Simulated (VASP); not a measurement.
# ZrH3 (Pm-3m) in VASP: relaxation of cell and atoms with LDA

Aim: the relaxation of cell and atoms of ZrH3 with LDA.

Everything below comes from runs of VASP 6.6.1. Logs are shortened: lines on timing, memory, paths and dates and some standing lists are left out, and cuts for length are marked.

## 1. The cell of the first run

The structure is cubic, space group Pm-3m (No. 221). Conventional cell: a = 3.126 Å, b = 3.126 Å, c = 3.126 Å, α = 90.00°, β = 90.00°, γ = 90.00°. Zr (site symmetry m-3m) has 12 H at 2.21 Å within 2.9 Å. Within 2.9 Å of H (site symmetry 4/mmm) lie 4 Zr at 2.21 Å and 8 H at 2.21 Å.

## 2. Relaxation of cell and atoms, LDA

INCAR reads:

```
ALGO = Normal
EDIFF = 1E-7
EDIFFG = -0.01
ENCUT = 500
GGA_COMPAT = False
IBRION = 2
ISIF = 3
ISMEAR = 1
LASPH = True
LCHARG = False
LREAL = False
LWAVE = False
NELM = 120
NELMIN = 4
NSW = 80
PREC = Accurate
SIGMA = 0.1
```

KPOINTS reads:

```
k-points
0
Gamma
  14 14 14
```

POSCAR reads:

```
ZrH3
1.0
    3.1260380000      0.0000000000      0.0000000000
    0.0000000000      3.1260380000      0.0000000000
    0.0000000000      0.0000000000      3.1260380000
Zr H
1 3
Direct
    0.0000000000      0.0000000000      0.0000000000
    0.0000000000      0.5000000000      0.5000000000
    0.5000000000      0.0000000000      0.5000000000
    0.5000000000      0.5000000000      0.0000000000
```

Potentials or basis: VASP PAW LDA potentials, release 64 (Zr_sv, H).

The run is started by

```sh
cat potpaw_LDA.64/Zr_sv/POTCAR potpaw_LDA.64/H/POTCAR > POTCAR
mpirun -np 1 vasp_std > vasp.out
```

OUTCAR:

```text
EDIFF = 1E-7
   EDIFFG = -0.01
   ENCUT = 500
   IBRION = 2
   ISIF = 3
   ISMEAR = 1
   LASPH = True
   LREAL = False
   NELM = 120
   NELMIN = 4
   NSW = 80
   PREC = Accurate

 ion  position               nearest neighbor table
   1  0.000  0.000  0.000-   2 2.21   3 2.21   4 2.21   2 2.21   3 2.21   2 2.21   4 2.21   2 2.21
                             3 2.21   4 2.21   3 2.21   4 2.21
   2  0.000  0.500  0.500-   1 2.21   1 2.21   1 2.21   1 2.21
   3  0.500  0.000  0.500-   1 2.21   1 2.21   1 2.21   1 2.21
   4  0.500  0.500  0.000-   1 2.21   1 2.21   1 2.21   1 2.21

  LATTYP: Found a simple cubic cell.
 ALAT       =     3.1260380000

  Lattice vectors:

 A1 = (   3.1260380000,   0.0000000000,   0.0000000000)
 A2 = (   0.0000000000,   3.1260380000,   0.0000000000)
 A3 = (   0.0000000000,   0.0000000000,   3.1260380000)

Analysis of symmetry for initial positions (statically):
=====================================================================
 Subroutine PRICEL returns:
 Original cell was already a primitive cell.

 Routine SETGRP: Setting up the symmetry group for a
 simple cubic supercell.

 Subroutine GETGRP returns: Found 48 space group operations
 (whereof 48 operations were pure point group operations)
 out of a pool of 48 trial point group operations.

The static configuration has the point symmetry O_h .

Analysis of symmetry for dynamics (positions and initial velocities):
=====================================================================
 Subroutine PRICEL returns:
 Original cell was already a primitive cell.

 Routine SETGRP: Setting up the symmetry group for a
 simple cubic supercell.

 Subroutine GETGRP returns: Found 48 space group operations
 (whereof 48 operations were pure point group operations)
 out of a pool of 48 trial point group operations.

The dynamic configuration has the point symmetry O_h .

 Subroutine INISYM returns: Found 48 space group operations
 (whereof 48 operations are pure point group operations),
 and found     1 'primitive' translations

----------------------------------------------------------------------------------------

                                     Primitive cell

  volume of cell :      30.5480

  direct lattice vectors                    reciprocal lattice vectors
     3.126038000  0.000000000  0.000000000     0.319893744  0.000000000  0.000000000
     0.000000000  3.126038000  0.000000000     0.000000000  0.319893744  0.000000000
     0.000000000  0.000000000  3.126038000     0.000000000  0.000000000  0.319893744

  length of vectors
     3.126038000  3.126038000  3.126038000     0.319893744  0.319893744  0.319893744

  position of ions in fractional coordinates (direct lattice)
     0.000000000  0.000000000  0.000000000
     0.000000000  0.500000000  0.500000000
     0.500000000  0.000000000  0.500000000
     0.500000000  0.500000000  0.000000000

  ion indices of the primitive-cell ions
   primitive index   ion index
                 1           1
                 2           2
                 3           3
                 4           4

----------------------------------------------------------------------------------------

 KPOINTS: k-points

Automatic generation of k-mesh.
 Grid dimensions read from file:
 generate k-points for:   14   14   14

 Generating k-lattice:

  Cartesian coordinates                     Fractional coordinates (reciprocal lattice)
     0.022849553  0.000000000  0.000000000     0.071428571  0.000000000  0.000000000
     0.000000000  0.022849553  0.000000000     0.000000000  0.071428571  0.000000000
     0.000000000  0.000000000  0.022849553     0.000000000  0.000000000  0.071428571

  Length of vectors
     0.022849553  0.022849553  0.022849553

  Shift w.r.t. Gamma in fractional coordinates (k-lattice)
     0.000000000  0.000000000  0.000000000

 Subroutine IBZKPT returns following result:
 ===========================================

 Found    120 irreducible k-points:

 Following reciprocal coordinates:
            Coordinates               Weight
  0.000000  0.000000  0.000000      1.000000
  0.071429  0.000000  0.000000      6.000000
  0.142857  0.000000  0.000000      6.000000
  0.214286  0.000000  0.000000      6.000000
  0.285714  0.000000  0.000000      6.000000
  0.357143  0.000000  0.000000      6.000000
[... 16 lines left out ...]
  0.285714  0.214286  0.000000     24.000000
  0.357143  0.214286  0.000000     24.000000
 [... further k-points ...]
   k-points           NKPTS =    120   k-points in BZ     NKDIM =    120   number of bands    NBANDS=     11
   number of dos      NEDOS =    301   number of ions     NIONS =      4
   total plane-waves  NPLWV =  13824
   dimension x,y,z NGX =    24 NGY =   24 NGZ =   24
   dimension x,y,z NGXF=    48 NGYF=   48 NGZF=   48
   ions per type =               1   3
   NGX,Y,Z   is equivalent  to a cutoff of  12.76, 12.76, 12.76 a.u.
   NGXF,Y,Z  is equivalent  to a cutoff of  25.53, 25.53, 25.53 a.u.
 SYSTEM =  unknown system
   PREC   = accura    normal or accurate (medium, high low for compatibility)
   ISTART =      0    job   : 0-new  1-cont  2-samecut
   ICHARG =      2    charge: 1-file 2-atom 10-const
   ISPIN  =      1    spin polarized calculation?
   LNONCOLLINEAR =      F non collinear calculations
   LSORBIT =      F    spin-orbit coupling
   LASPH  =      T    aspherical Exc in radial PAW
   ENCUT  =  500.0 eV  36.75 Ry    6.06 a.u.   5.70  5.70  5.70*2*pi/ulx,y,z
   NELM   =    120;   NELMIN=  4; NELMDL= -5     # of ELM steps
   EDIFF  = 0.1E-06   stopping-criterion for ELM
   LREAL  =      F    real-space projection
   EDIFFG = -.1E-01   stopping-criterion for IOM
   NSW    =     80    number of steps for IOM
   IBRION =      2    ionic relax: 0-MD 1-quasi-New 2-CG
   NFREE  =      1    steps in history (QN), initial steepest desc. (CG)
   ISIF   =      3    stress and relaxation
   ISYM   =      2    0-nonsym 1-usesym 2-fastsym
   POTIM  = 0.5000    time-step for ionic-motion
   TEBEG  =    0.0;   TEEND  =   0.0 temperature during run
   PSTRESS=    0.0 pullay stress
   NELECT =      15.0000    total number of electrons
   NUPDOWN=      -1.0000    fix difference up-down
   EMIN   =  10.00;   EMAX   =-10.00  energy-range for DOS
   EFERMI =   0.00;   METHOD = LEGACY
   ISMEAR =     1;   SIGMA  =   0.10  broadening in eV -4-tet -1-fermi 0-gaus
   EFERMI_NEDOS =   21; number of points for ismear=-14 and -15
   IALGO  =     38    algorithm
   IMIX   =      4    mixing-type and parameters
     AMIX     =   0.40;   BMIX     =  1.00
     AMIX_MAG =   1.60;   BMIX_MAG =  1.00
  volume/ion in A,a.u.               =       7.64        51.54
  Fermi-wavevector in a.u.,A,eV,Ry     =   1.291549  2.440674 22.695874  1.668100
  Thomas-Fermi vector in A             =   2.423312
   LORBIT       =      0    0 simple, 1 ext, 2 COOP (PROOUT), +10 PAW based schemes
   GGA     = CA    functional components
   LHFCALC =     F    Hartree Fock is set to
   AEXX    =    0.0000 exact exchange contribution
   IVDW    =     0    specifies the selected vdW correction
   LEPSILON=     F    determine dielectric tensor
   LRPA    =     F    only Hartree local field effects (RPA)
 conjugate gradient relaxation of ions
 non-spin polarized calculation
 Methfessel and Paxton  Order N= 1 SIGMA  =   0.10
  energy-cutoff  :      500.00
  volume of cell :       30.55
 maximum number of plane-waves:       804
 NGX is ok and might be reduce to    24

--------------------------------------- Ionic step        1  -------------------------------------------

 number of electron      15.0000002 magnetization

 Free energy of the ion-electron system (eV)
  ---------------------------------------------------
  ext. energy  EPLUGINS =         0.00000000
  ---------------------------------------------------
  free energy    TOTEN  =       -21.29615413 eV

  energy without entropy =      -21.29675181  energy(sigma->0) =      -21.29635335

------------------------ aborting loop because EDIFF is reached ----------------------------------------

  FORCE on cell =-STRESS in cart. coord.  units (eV):
  Direction    XX          YY          ZZ          XY          YZ          ZX
  --------------------------------------------------------------------------------------
  -------------------------------------------------------------------------------------
  Total       -1.3562313     -1.3562313     -1.3562313      0.0000000      0.0000000      0.0000000
  in kB      -71.1314375    -71.1314375    -71.1314375      0.0000000      0.0000000      0.0000000
  external PRESSURE =     -71.1314375 kB  Pullay stress =       0.0000000 kB
[... 61 lines left out ...]
  energy  without entropy=      -21.3336857816  energy(sigma->0) =      -21.33343857

--------------------------------------- Ionic step        3  -------------------------------------------

 number of electron      15.0000002 magnetization

 Free energy of the ion-electron system (eV)
  ---------------------------------------------------
  ext. energy  EPLUGINS =         0.00000000
  ---------------------------------------------------
  free energy    TOTEN  =       -21.33363393 eV

  energy without entropy =      -21.33399111  energy(sigma->0) =      -21.33375299

 E-fermi :   8.3028     XC(G=0): -11.6445

 val. band max:        8.2585448782   @ k =   0.4286   0.2143   0.2143
 cond. band min:       8.3199473501   @ k =   0.2857   0.2143   0.0000
 fundamental gap:      0.0614024718
 Fermi energy:         8.3028487709

 k-point     1 :       0.0000    0.0000    0.0000
  band No.  band energies     occupation
      1     -40.6478      2.00000
      2     -18.4776      2.00000
      3     -18.4776      2.00000
      4     -18.4776      2.00000
      5      -2.2012      2.00000
      6       3.8961      2.00000
      7       3.8961      2.00000
      8      12.1631      0.00000
      9      12.1631      0.00000
     10      12.1631      0.00000
     11      14.5595      0.00000
[... 309 lines left out ...]
 k-point    24 :       0.3571    0.2143    0.0000
  band No.  band energies     occupation
      1     -40.5431      2.00000
      2     -19.1683      2.00000
      3     -18.7523      2.00000
      4     -18.3828      2.00000
      5       0.6102      2.00000
      6       3.4912      2.00000
      7       5.2191      2.00000
      8       7.9260      2.00000
      9       9.7409     -0.00000
     10      11.0962      0.00000
     11      12.6394      0.00000

 [... further k-points ...]

------------------------ aborting loop because EDIFF is reached ----------------------------------------

  FORCE on cell =-STRESS in cart. coord.  units (eV):
  Direction    XX          YY          ZZ          XY          YZ          ZX
  --------------------------------------------------------------------------------------
  -------------------------------------------------------------------------------------
  Total       -0.0026991     -0.0026991     -0.0026991      0.0000000      0.0000000      0.0000000
  in kB       -0.1494651     -0.1494651     -0.1494651      0.0000000      0.0000000      0.0000000
  external PRESSURE =      -0.1494651 kB  Pullay stress =       0.0000000 kB
[... 19 lines left out ...]
  FREE ENERGIE OF THE ION-ELECTRON SYSTEM (eV)
  ---------------------------------------------------
  free  energy   TOTEN  =       -21.3336339269 eV

  energy  without entropy=      -21.3339911146  energy(sigma->0) =      -21.33375299

 reached required accuracy - stopping structural energy minimisation
```

Wall time 30 s (1 thread of Intel Xeon 8481C, shared host); peak memory 0.17 GiB.

Results:

```
Free energy                           : -21.3336 eV
Relaxed volume                        : 7.23 Å³/atom
Relaxed cell                          : a = 3.070 Å, b = 3.070 Å, c = 3.070 Å, α = 90.00°, β = 90.00°, γ = 90.00°
Space group after relaxing (to 0.1 Å) : Pm-3m (No. 221)
Energy gained by relaxing             : 9.4 meV/atom
Ionic steps                           : 3
Pressure after relaxing               : 0.0 GPa
Band gap on the k mesh                : zero (an odd number of electrons rules out a gap without spin polarisation)
```

The path:
```csv
step,energy change (eV),largest force (eV/Å),pressure (GPa),volume (Å³)
1,0.0000,0.0000,-7.11,30.55
2,-0.0372,0.0000,-0.71,29.07
3,-0.0375,0.0000,-0.01,28.93
```

Final structure:
```
Zr H
1.0
     3.06994    0.00000    0.00000
     0.00000    3.06994    0.00000
     0.00000    0.00000    3.06994
Zr H
1 3
Cartesian
  0.0000 0.0000 0.0000
  0.0000 1.5350 1.5350
  1.5350 0.0000 1.5350
  1.5350 1.5350 0.0000
```

Levels at points of the mesh, in eV from the Fermi level:
| k point | band 3 | band 4 | band 5 | band 6 | band 7 | band 8 | band 9 | band 10 | band 11 |
| --- | --- | --- | --- | --- | --- | --- | --- | --- | --- |
| (0.00, 0.00, 0.00) | -26.78 | -26.78 | -10.50 | -4.41 | -4.41 | 3.86 | 3.86 | 3.86 | 6.26 |
| (0.50, 0.00, 0.00) | -26.70 | -26.70 | -6.85 | -6.44 | -1.69 | 0.10 | 0.82 | 0.82 | 4.16 |
| (0.50, 0.50, 0.00) | -27.53 | -26.62 | -7.24 | -3.43 | -3.43 | -1.74 | 1.50 | 1.50 | 5.65 |
| (0.50, 0.50, 0.50) | -27.38 | -27.38 | -6.18 | -6.18 | -6.18 | 3.33 | 5.89 | 5.89 | 6.42 |

Caveat: an odd number of electrons without spin polarisation forces a metal; a magnetic or distorted state may lie lower.

The gap in the log of VASP goes by the Fermi energy; the results here count the filled bands.